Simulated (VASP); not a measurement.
# Al16HO24 (a cell with a defect) in VASP: notebook, part 2 of 2

VASP 6.6.1.

## (3) Single point, PBE

File INCAR:

```
PREC = Accurate
ENCUT = 520
EDIFF = 1E-6
ISMEAR = -1
SIGMA = 0.01
LREAL = Auto
LASPH = T
NELM = 120
ALGO = Normal
ISIF = 2
LWAVE = F
LCHARG = T
GGA = PE
LELF = T
LVHAR = T
NELECT = 192.0
NBANDS = 122
GGA_COMPAT = F
```

File KPOINTS:

```
regular mesh
0
Gamma
  1 1 1
```

File POSCAR:

```
Al16HO24
1.0
    2.4039417600      1.3879164200      4.3742070900
   -4.8078835200      2.7758328500      8.7484141900
    0.0000000000     -5.5516656900      8.7484141900
Al O H
16 24 1
Direct
    0.6282158065      0.3209577114      0.3292583211
    0.8313742276      0.4350605819      0.4311743188
    0.1442617379      0.0733514974      0.0743734710
    0.3740398135      0.1606640325      0.1766164056
    0.6446830524      0.3274119140      0.8213880212
    0.8490949325      0.4292795919      0.9199258441
    0.1434423601      0.0771310128      0.5710716177
    0.3490055773      0.1751694841      0.6801745206
    0.6513384145      0.8215241560      0.3245579443
    0.8521000476      0.9282445451      0.4249192488
    0.1613202375      0.5922240617      0.0653951057
    0.3626932259      0.6785304975      0.1770727551
    0.6499719560      0.8282000228      0.8192335619
    0.8512796291      0.9326359380      0.9208883725
    0.1413124416      0.5769689667      0.5743998816
    0.3484323634      0.6789159518      0.6760678776
    0.4453414340      0.0235247710      0.3776850661
    0.9445873749      0.1306802781      0.2716372971
    0.0720173251      0.3742127556      0.2014390031
    0.7517808915      0.2154764074      0.0315870992
    0.2353467261      0.2889350272      0.4552332797
    0.5623861140      0.4797815838      0.1188175789
    0.4444624625      0.0265979896      0.8776655722
    0.9415283473      0.1334431501      0.7696463167
    0.0536479173      0.3737089872      0.7231147589
    0.7437580598      0.2208521369      0.5285012348
    0.2431005901      0.2909393215      0.9640473179
    0.5469321923      0.4800518547      0.6232595240
    0.4504747205      0.5224903456      0.3773676065
    0.9490184996      0.6275165962      0.2722076559
    0.0553143396      0.8719477185      0.2260889034
    0.7574126873      0.7170285756      0.0330173394
    0.2502332777      0.7854365662      0.4635023735
    0.5570598726      0.9755365303      0.1201241410
    0.4425935070      0.5275986092      0.8782522440
    0.9405272525      0.6320262106      0.7721217547
    0.0534404765      0.8751567119      0.7240283040
    0.7483660470      0.7167473084      0.5329904292
    0.2505776496      0.7907921519      0.9628310940
    0.5517830209      0.9821149544      0.6184468784
    1.0376084795      0.4071695814      0.0990338976
```

Potentials or basis: VASP PAW PBE potentials, release 64 (Al, O, H).

Launch:

```sh
$ cat potpaw_PBE.64/Al/POTCAR potpaw_PBE.64/O/POTCAR potpaw_PBE.64/H/POTCAR > POTCAR
$ mpirun -np 1 vasp_gam > vasp.out
```

OUTCAR:

```text
PREC = Accurate
   ENCUT = 520
   EDIFF = 1E-6
   ISMEAR = -1
   LREAL = Auto
   LASPH = T
   NELM = 120
   ISIF = 2
   GGA = PE
   NELECT = 192.0

 ion  position               nearest neighbor table
   1  0.628  0.321  0.329-  21 1.79  18 1.86  22 1.92  29 1.98  26 1.99  19 2.12   2 2.78   8 2.80
                            12 2.85   4 2.99  10 3.20   2 3.23   6 3.33
   2  0.831  0.435  0.431-  28 1.81  21 1.81  30 1.89  29 1.92  26 2.06  19 2.25  15 2.76   1 2.78
                             7 2.86  11 2.95   9 3.16   5 3.19   1 3.23
   3  0.144  0.073  0.074-  20 1.84  23 1.86  31 1.89  18 1.97  34 1.99  27 2.09   4 2.67  10 2.80
                            14 2.83   6 2.85   4 3.17  12 3.21   8 3.22
   4  0.374  0.161  0.177-  20 1.83  17 1.84  34 1.87  19 1.91  18 1.99  41 2.10  27 2.10   3 2.67
                             9 2.72   5 2.85   1 2.99   3 3.17   7 3.24
   5  0.645  0.327  0.821-  27 1.85  24 1.86  28 1.88  25 1.97  35 1.99  20 2.04   6 2.65  16 2.81
                             8 2.82   4 2.85   2 3.19  14 3.23   6 3.26
   6  0.849  0.429  0.920-  27 1.85  22 1.89  36 1.90  35 1.94  25 1.95  20 2.05   5 2.65  15 2.77
                            11 2.78   3 2.85   5 3.26  13 3.27   1 3.33
   7  0.143  0.077  0.571-  17 1.87  26 1.87  37 1.90  24 1.97  40 1.99  21 2.01   8 2.71  14 2.80
                            10 2.83   2 2.86   4 3.24   8 3.24  16 3.25
   8  0.349  0.175  0.680-  25 1.86  26 1.86  23 1.87  40 1.95  24 1.96  21 2.19   7 2.71  13 2.78
                             1 2.80   5 2.82   3 3.22   7 3.24  15 3.28
   9  0.651  0.822  0.325-  33 1.84  30 1.86  34 1.93  31 1.97  17 1.98  38 2.01  10 2.69   4 2.72
                            16 2.81  12 2.84   2 3.16  10 3.26  14 3.29
  10  0.852  0.928  0.425-  33 1.84  40 1.87  18 1.91  31 1.97  17 1.98  38 2.05   9 2.69   3 2.80
                            15 2.81   7 2.83   1 3.20  13 3.23   9 3.26
  11  0.161  0.592  0.065-  32 1.84  35 1.87  39 1.90  30 1.92  22 1.95  19 2.03  12 2.62  14 2.75
                             6 2.78   2 2.95  16 3.23  12 3.28
  12  0.363  0.679  0.177-  32 1.83  31 1.85  29 1.88  22 1.99  30 2.03  39 2.09  11 2.62   9 2.84
                             1 2.85  13 2.86   3 3.21  15 3.23  11 3.28
  13  0.650  0.828  0.819-  39 1.84  36 1.86  40 1.91  37 1.96  23 1.98  32 2.08  14 2.68   8 2.78
                            16 2.80  12 2.86  10 3.23  14 3.26   6 3.27
  14  0.851  0.933  0.921-  39 1.86  34 1.86  24 1.89  23 1.96  37 1.96  32 2.05  13 2.68  11 2.75
                             7 2.80   3 2.83   5 3.23  13 3.26   9 3.29
  15  0.141  0.577  0.574-  38 1.83  29 1.90  25 1.90  36 1.96  28 1.98  33 2.03  16 2.69   2 2.76
                             6 2.77  10 2.81  12 3.23  16 3.24   8 3.28
  16  0.348  0.679  0.676-  38 1.85  37 1.86  35 1.91  28 1.96  36 1.98  33 2.05  15 2.69  13 2.80
                             5 2.81   9 2.81  11 3.23  15 3.24   7 3.25
  17  0.445  0.024  0.378-   4 1.84   7 1.87  10 1.98   9 1.98
  18  0.945  0.131  0.272-   1 1.86  10 1.91   3 1.97   4 1.99
  19  0.072  0.374  0.201-  41 1.00   4 1.91  11 2.03   1 2.12   2 2.25
  20  0.752  0.215  0.032-   4 1.83   3 1.84   5 2.04   6 2.05
  21  0.235  0.289  0.455-   1 1.79   2 1.81   7 2.01   8 2.19
  22  0.562  0.480  0.119-   6 1.89   1 1.92  11 1.95  12 1.99
  23  0.444  0.027  0.878-   3 1.86   8 1.87  14 1.96  13 1.98
  24  0.942  0.133  0.770-   5 1.86  14 1.89   8 1.96   7 1.97
  25  0.054  0.374  0.723-   8 1.86  15 1.90   6 1.95   5 1.97
[... 13 lines left out ...]
  39  0.251  0.791  0.963-  13 1.84  14 1.86  11 1.90  12 2.09
  40  0.552  0.982  0.618-  10 1.87  13 1.91   8 1.95   7 1.99
  41  0.038  0.407  0.099-  19 1.00   4 2.10

  LATTYP: Found a base centered monoclinic cell.
 ALAT       =    14.1357249055
 B/A-ratio  =     0.6802457681
 C/A-ratio  =     0.3664920511
 COS(beta)  =    -0.1016821385

  Lattice vectors:

 A1 = (   7.2118252800,  -1.3879164300,  -4.3742071000)
 A2 = (   2.4039417600,   6.9395821100,  -4.3742071000)
[... 169 lines left out ...]
   ions per type =              16  24   1
   NGX,Y,Z   is equivalent  to a cutoff of  12.84, 12.84, 12.84 a.u.
   NGXF,Y,Z  is equivalent  to a cutoff of  25.67, 25.67, 25.67 a.u.
 SYSTEM =  unknown system
   PREC   = accura    normal or accurate (medium, high low for compatibility)
   ISTART =      0    job   : 0-new  1-cont  2-samecut
   ICHARG =      2    charge: 1-file 2-atom 10-const
   ISPIN  =      1    spin polarized calculation?
   LNONCOLLINEAR =      F non collinear calculations
   LSORBIT =      F    spin-orbit coupling
   LASPH  =      T    aspherical Exc in radial PAW
   ENCUT  =  520.0 eV  38.22 Ry    6.18 a.u.   9.63 19.27 19.27*2*pi/ulx,y,z
   NELM   =    120;   NELMIN=  2; NELMDL= -5     # of ELM steps
   EDIFF  = 0.1E-05   stopping-criterion for ELM
   LREAL  =      T    real-space projection
   EDIFFG = 0.1E-04   stopping-criterion for IOM
   NSW    =      0    number of steps for IOM
   IBRION =     -1    ionic relax: 0-MD 1-quasi-New 2-CG
   NFREE  =      0    steps in history (QN), initial steepest desc. (CG)
   ISIF   =      2    stress and relaxation
   ISYM   =      2    0-nonsym 1-usesym 2-fastsym
   POTIM  = 0.5000    time-step for ionic-motion
   TEBEG  =    0.0;   TEEND  =   0.0 temperature during run
   PSTRESS=    0.0 pullay stress
   NELECT =     192.0000    total number of electrons
   NUPDOWN=      -1.0000    fix difference up-down
   EMIN   =  10.00;   EMAX   =-10.00  energy-range for DOS
   EFERMI =   0.00;   METHOD = LEGACY
   ISMEAR =    -1;   SIGMA  =   0.01  broadening in eV -4-tet -1-fermi 0-gaus
   EFERMI_NEDOS =   21; number of points for ismear=-14 and -15
   IALGO  =     38    algorithm
   IMIX   =      4    mixing-type and parameters
     AMIX     =   0.40;   BMIX     =  1.00
     AMIX_MAG =   1.60;   BMIX_MAG =  1.00
  volume/ion in A,a.u.               =       8.54        57.65
  Fermi-wavevector in a.u.,A,eV,Ry     =   1.339808  2.531870 24.423628  1.795086
  Thomas-Fermi vector in A             =   2.468171
   LORBIT       =      0    0 simple, 1 ext, 2 COOP (PROOUT), +10 PAW based schemes
   GGA     = PE    functional components
   LHFCALC =     F    Hartree Fock is set to
   AEXX    =    0.0000 exact exchange contribution
   IVDW    =     0    specifies the selected vdW correction
   LEPSILON=     F    determine dielectric tensor
   LRPA    =     F    only Hartree local field effects (RPA)
 non-spin polarized calculation
  energy-cutoff  :      520.00
  volume of cell :      350.27
 maximum number of plane-waves:      4692
 NGX is ok and might be reduce to    40

 number of electron     192.0000010 magnetization

 Free energy of the ion-electron system (eV)
  ---------------------------------------------------
  ext. energy  EPLUGINS =         0.00000000
  ---------------------------------------------------
  free energy    TOTEN  =      -307.61583559 eV

  energy without entropy =     -307.61583559  energy(sigma->0) =     -307.61583559

 E-fermi :   6.2254     XC(G=0): -11.5301

 val. band max:        5.9494209924   @ k =   0.0000   0.0000   0.0000
 cond. band min:      11.6022379450   @ k =   0.0000   0.0000   0.0000
 fundamental gap:      5.6528169526
 Fermi energy:         6.2253593508

 k-point     1 :       0.0000    0.0000    0.0000
  band No.  band energies     occupation
      1     -13.9613      2.00000
      2     -12.8791      2.00000
      3     -12.1013      2.00000
      4     -12.0108      2.00000
      5     -11.9825      2.00000
      6     -11.9599      2.00000
[... 100 lines left out ...]
    107      15.2994      0.00000
    108      15.3777      0.00000
 [bands above 108 left out]

------------------------ aborting loop because EDIFF is reached ----------------------------------------

  FORCE on cell =-STRESS in cart. coord.  units (eV):
  Direction    XX          YY          ZZ          XY          YZ          ZX
  --------------------------------------------------------------------------------------
  -------------------------------------------------------------------------------------
  Total       -7.6378790     -1.8546639     -7.4675448     -4.7282272      0.6825232     -1.6208371
  in kB      -34.9369927     -8.4835566    -34.1578541    -21.6277371      3.1219802     -7.4139921
  external PRESSURE =     -25.8594678 kB  Pullay stress =       0.0000000 kB

 VOLUME and BASIS-vectors are now :
 -----------------------------------------------------------------------------
  energy-cutoff  :      520.00
  volume of cell :      350.27
      direct lattice vectors                 reciprocal lattice vectors
     2.403941760  1.387916420  4.374207090     0.207991728  0.120084080  0.076204287
    -4.807883520  2.775832850  8.748414190    -0.103995864  0.060042040  0.038102144
     0.000000000 -5.551665690  8.748414190    -0.000000000 -0.120084080  0.038102144

 POSITION                                       TOTAL-FORCE (eV/Angst)
 -----------------------------------------------------------------------------------
     -0.03293     -0.06510      8.43631        -0.004053     -0.026945     -0.008333
     -0.09315     -0.03220     11.21478         0.010535      0.010448      0.004014
     -0.00587     -0.00906      1.92339         0.005134      0.016690     -0.015052
      0.12672     -0.01540      4.58680         0.013930     -0.000616      0.007502
     -0.02438     -2.75646     12.87015         0.008907     -0.000596     -0.004135
     -0.02275     -2.73704     15.51753         0.003480      0.005685      0.017995
[... 33 lines left out ...]
     -3.39544      0.05861     16.41599         0.011375      0.001181     -0.002482
     -1.86722      0.63263      4.59298        -0.039222      0.059475     -0.070469
 -----------------------------------------------------------------------------------
    total drift:                               -0.010822     -0.001017     -0.005270

  FREE ENERGIE OF THE ION-ELECTRON SYSTEM (eV)
  ---------------------------------------------------
  free  energy   TOTEN  =      -307.6158355941 eV

  energy  without entropy=     -307.6158355941  energy(sigma->0) =     -307.61583559
```

Wall time 3.1 min (1 thread of Intel Xeon 8481C, shared host); peak memory 0.51 GiB.

Results:

```yaml
Free_energy: -307.6158 eV
Largest_force: 0.100 eV/Å
```

Forces in eV/Å, atoms in the order of the input:
```
Al  -0.004 -0.027 -0.008
Al   0.011  0.010  0.004
Al   0.005  0.017 -0.015
Al   0.014 -0.001  0.008
Al   0.009 -0.001 -0.004
Al   0.003  0.006  0.018
Al   0.006  0.005 -0.006
Al   0.003  0.004  0.002
Al  -0.004  0.009 -0.005
Al  -0.006 -0.008  0.007
Al  -0.003  0.008 -0.004
Al  -0.017 -0.008  0.006
Al  -0.008 -0.006 -0.003
Al  -0.002 -0.001  0.018
Al   0.000 -0.002 -0.010
Al  -0.001  0.003  0.009
O   -0.004 -0.004  0.005
O   -0.005  0.001  0.006
O    0.003 -0.048  0.054
O    0.010 -0.004  0.007
O    0.006  0.009  0.007
O    0.012 -0.002  0.017
O   -0.005 -0.006  0.003
O   -0.005 -0.007 -0.006
O   -0.001  0.003 -0.002
O    0.002 -0.004 -0.002
O   -0.001 -0.003  0.004
O   -0.004 -0.001 -0.007
O   -0.008  0.007 -0.007
O   -0.002  0.009  0.003
O    0.009 -0.002 -0.010
O    0.011 -0.001  0.005
O   -0.002 -0.002 -0.010
O    0.014  0.003 -0.008
O   -0.015 -0.010 -0.001
O    0.005 -0.002 -0.007
O    0.000 -0.001  0.004
O    0.004 -0.003  0.001
O   -0.001 -0.001  0.002
O    0.011  0.001 -0.002
H   -0.039  0.059 -0.070
```

Levels at points of the mesh, in eV from the Fermi level:
```tsv
k point	band 93	band 94	band 95	band 96	band 97	band 98	band 99	band 100
(0.00, 0.00, 0.00)	-0.50	-0.48	-0.29	-0.28	5.38	8.12	8.54	8.55
```

Caveat: the k points lie up to 1.22 Å⁻¹ apart, too coarse for converged energies, forces and pressures; the cell carries a net charge on a neutralising background, which shifts energy and pressure; the cell is charged against a uniform background, so pressure and absolute levels hang on convention.
